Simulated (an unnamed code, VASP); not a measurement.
# Two plane-wave programs on AlN

```
CELL_PARAMETERS angstrom
3.11200 0.00000 0.00000
-1.55600 2.69507 0.00000
0.00000 0.00000 4.98200
ATOMIC_POSITIONS crystal
Al 0.33333 0.66667 0.00000
Al 0.66667 0.33333 0.50000
N 0.33333 0.66667 0.50000
N 0.66667 0.33333 0.00000
```

Alike in both runs: task single point; functional LDA; k mesh 6 × 6 × 4; occupations gaussian, width 0.1 eV; no spin polarisation.

|  | VASP | unnamed code |
| --- | --- | --- |
| version | VASP 6.6.1 | unnamed code |
| potentials or method | VASP PAW LDA potentials, release 64 (Al, N), cutoff 600 eV | scalar-relativistic, plane waves, PAW |
| valence electrons in the cell | 16 | 16 |

The unnamed code gave:

* gap on the k mesh at the Fermi level (eV): 2.73
* least direct gap on the mesh (eV): 2.73
* pressure (GPa): 3.7
* traceless stress, the component that is largest in VASP (GPa): -18.13

**Question.** What did VASP give for the same quantities?

**Answer.** gap on the k mesh at the Fermi level (eV): 2.74; least direct gap on the mesh (eV): 2.74; pressure (GPa): 4.4; traceless stress, the component that is largest in VASP (GPa): -18.96.

LDA's correlation is that of Perdew and Zunger in VASP and of Perdew and Wang (1992) in the unnamed code.

Cost of the runs:

- unnamed code: 0.95 s of wall time on 4 threads of an AMD EPYC 9R45 (Zen 5), started by `dft run input.yaml --threads 4 --pin off --max-ram 10240MiB --backend cpu --events-out ev --progress --plain --runs-dir out`.

Each time is that of a single run on a shared host, so it is rough. A run may also have computed things that aren't shown. The unnamed code was a development build. These times show the scale of the cost.
